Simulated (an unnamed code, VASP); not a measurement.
**MoS2: VASP beside the unnamed code**

File INCAR:

```
PREC = Accurate ; ENCUT = 520
EDIFF = 1E-6 ; ISMEAR = 0
SIGMA = 0.05 ; LREAL = F
LASPH = T ; NELM = 100
ALGO = Normal ; ISIF = 2
LWAVE = F ; LCHARG = T
GGA = PE ; IVDW = 12
LELF = T ; LVHAR = T
NBANDS = 35
```

File KPOINTS:

```
regular mesh
0
Gamma
  12 12 4
```

Contents of POSCAR:

```
MoS2
1.0
    3.1493511256      0.0000000000      0.0000000000
   -1.5746755628      2.7274180802      0.0000000000
    0.0000000000      0.0000000000     12.0907538840
Mo S
2 4
Direct
    0.3333333333      0.6666666667      0.2500000000
    0.6666666667      0.3333333333      0.7500000000
    0.2649160482      0.5933372415      0.6204905688
    0.6666666667      0.3333333333      0.1204905688
    0.3333333333      0.6666666667      0.8795094312
    0.6666666667      0.3333333333      0.3795094312
```

Input for the unnamed code:

```yaml
crystal:
  lattice:
    - [3.1493511256, 0.0, 0.0]
    - [-1.5746755628, 2.7274180802, 0.0]
    - [0.0, 0.0, 12.090753884]
  atoms:
    - { symbol: Mo, position: [0.3333333333, 0.6666666667, 0.25] }
    - { symbol: Mo, position: [0.6666666667, 0.3333333333, 0.75] }
    - { symbol: S, position: [0.2649160482, 0.5933372415, 0.6204905688] }
    - { symbol: S, position: [0.6666666667, 0.3333333333, 0.1204905688] }
    - { symbol: S, position: [0.3333333333, 0.6666666667, 0.8795094312] }
    - { symbol: S, position: [0.6666666667, 0.3333333333, 0.3795094312] }
basis:
  ecutwfc: 420
kpoints:
  mp_grid: { grid: [12, 12, 4] }
hamiltonian:
  xc: pbe
  dispersion: d3bj
scf:
  occupations: { method: gaussian, width: 0.05 }
output:
  forces: true
  stress: true
  eigenvalues: true
```

Alike in both runs: task single point; functional PBE; dispersion D3(BJ); k mesh 12 × 12 × 4; occupations gaussian, width 0.05 eV; no spin polarisation.

|  | VASP | unnamed code |
| --- | --- | --- |
| version | VASP 6.6.1 | unnamed code |
| potentials or method | VASP PAW PBE potentials, release 64 (Mo_sv, S) | scalar-relativistic, plane waves, PAW |
| plane-wave cutoff (eV) | 520 | 420 |
| valence electrons in the cell | 52 | 52 |

```tsv
	VASP	unnamed code	unnamed code less VASP
gap on the k mesh at the Fermi level (eV)	0.76	0.74	-0.016
least direct gap on the mesh (eV)	1.43	1.42	-0.011
pressure (GPa)	0.6	0.8	+0.16
traceless stress, the component that is largest in VASP (GPa)	-3.75	-3.76	-0.008
rms of the force components (eV/Å)	0.743	0.746	+0.0026
```

Atom by atom the forces differ by 0.007 eV/Å (rms over components).

Cost of the runs:

|  | VASP | unnamed code |
| --- | --- | --- |
| wall time | not given | 31 s |
| run on | 1 core | 2 threads |
| processor | virtual AMD Turin | Intel Xeon Platinum 8259CL (Skylake/Cascade Lake) |
| launch command | `mpirun -np 1 vasp_std > vasp.out` | `dft run input.yaml --threads 2 --pin off --max-ram 5120MiB --backend cpu --events-out ev --progress --plain --runs-dir out` |

Each run was timed once on a host shared with other jobs, which can slow it. A run may also have computed things that aren't shown. The unnamed code was a development build.
